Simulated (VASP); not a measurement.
A run of VASP 6.6.1 is set up as follows.

The input INCAR:

```
SYSTEM = TePb
  ALGO = Normal
  EDIFF = 1E-7
  ENCUT = 520
  GGA = PE
  ISIF = 2
  ISMEAR = 0
  LASPH = .True.
  LCHARG = .True.
  LELF = .True.
  LREAL = .False.
  LVHAR = .True.
  LWAVE = .False.
  NBANDS = 28
  NELM = 60
  PREC = Accurate
  SIGMA = 0.01
```

Contents of KPOINTS:

```
k-points
0
Gamma
  6 6 4
  0 0 0
```

The input POSCAR:

```
TePb
1.0
    5.4984073724      0.0000000000      0.0000000000
   -2.7492036862      4.7617604648      0.0000000000
    0.0000000000      0.0000000000      6.5753564412
Pb Te
2 2
Direct
    0.3333333333      0.6666666667     -0.0620409686
    0.6666666667      0.3333333333      0.4379590314
    0.3333333333      0.6666666667      0.4370409686
    0.6666666667      0.3333333333      0.9370409686
```

Potentials or basis: VASP PAW PBE potentials, release 64 (Pb_d, Te).

Launch:

```console
$ cat potpaw_PBE.64/Pb_d/POTCAR potpaw_PBE.64/Te/POTCAR > POTCAR
$ mpirun -np 1 vasp_std > vasp.out
```

**Question.** Predict the pressure.

**Answer.** 0.5 GPa.

**Question.** What does it give for the band gap on the k mesh?

**Answer.** 1.13 eV.

Stress tensor (GPa, compression positive):
```
0.49 0.00 0.00
0.00 0.49 0.00
0.00 0.00 0.59
```

Caveat: the structure was generated, so it needn't be the stable form of TePb; spin-orbit coupling is left out, which moves the levels of the heavy elements. A k mesh can miss the band edges.

Timing: the PBE single point behind this (4 atoms in its input) took 77 s of wall time on one MPI rank of Intel Xeon Platinum 8488C (Sapphire Rapids). The host was shared with other jobs, which can slow a run.
